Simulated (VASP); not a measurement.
Wanted: the native input for a VASP 6.6.1 run.

```yaml
Task: single point
Functional: PBE
Potentials_or_basis: VASP PAW PBE potentials, release 64 (Ni_sv_GW, O)
Cutoff: 700 eV
k_mesh: 12 × 12 × 1
Occupations: gaussian, width 0.2 eV
Spin: no spin polarisation
Dipole_correction: no
Further_INCAR_settings: ALGO = Normal; EDIFF = 1e-06; NBANDS = 96
```

The structure of Ni2O lies in POSCAR:

```
Ni2O
1.0
    2.6412983717      0.0000000000      0.0000000000
   -1.3206491858      2.2874314889      0.0000000000
    0.0000000000      0.0000000000     20.2549694215
Ni O
8 4
Direct
    0.3333333333      0.6666666667      0.4327894359
    0.3333333333      0.6666666667      0.9327894359
    0.3333333333      0.6666666667      0.3172105641
    0.3333333333      0.6666666667      0.8172105641
    0.6666666667      0.3333333333      0.0672105641
    0.6666666667      0.3333333333      0.5672105641
    0.6666666667      0.3333333333      0.1827894359
    0.6666666667      0.3333333333      0.6827894359
    0.0000000000      1.0000000000      0.0000000000
    0.0000000000      1.0000000000      0.5000000000
    0.0000000000      0.0000000000      0.2500000000
    0.0000000000      0.0000000000      0.7500000000
```

One way to write it, as run:

INCAR

```
PREC     = Accurate       # precision mode
ENCUT    = 700            # plane-wave cutoff, eV
EDIFF    = 1E-6           # SCF threshold, eV
ISMEAR   = 0              # smearing method
SIGMA    = 0.2            # smearing width, eV
LREAL    = False          # projectors in reciprocal space
LASPH    = True           # aspherical terms in the spheres
NELM     = 120            # most SCF steps
ALGO     = Normal         # electronic algorithm
ISIF     = 2              # what is computed and relaxed
LWAVE    = False          # write WAVECAR
LCHARG   = False          # write CHGCAR
GGA      = PE             # functional
NBANDS   = 96             # bands
GGA_COMPAT= False
```

KPOINTS

```
Automatic mesh
0
Gamma
  12 12 1
```

Potentials or basis: VASP PAW PBE potentials, release 64 (Ni_sv_GW, O).

Run with:

```bash
$ cat potpaw_PBE.64/Ni_sv_GW/POTCAR potpaw_PBE.64/O/POTCAR > POTCAR
$ mpirun -np 1 vasp_std > vasp.out
```

It gave:

```yaml
Pressure: -0.4 GPa
Largest_force: 0.071 eV/Å
Band_gap_on_the_k_mesh: zero (bands 84 and 85 overlap by 0.37 eV)
```

Caveat: the run has no spin polarisation.

Run time: 21 min on 1 thread of Intel(R) Xeon(R) Platinum 8375C CPU @ 2.90GHz (Ice Lake), on a shared host, peak memory 0.48 GiB.
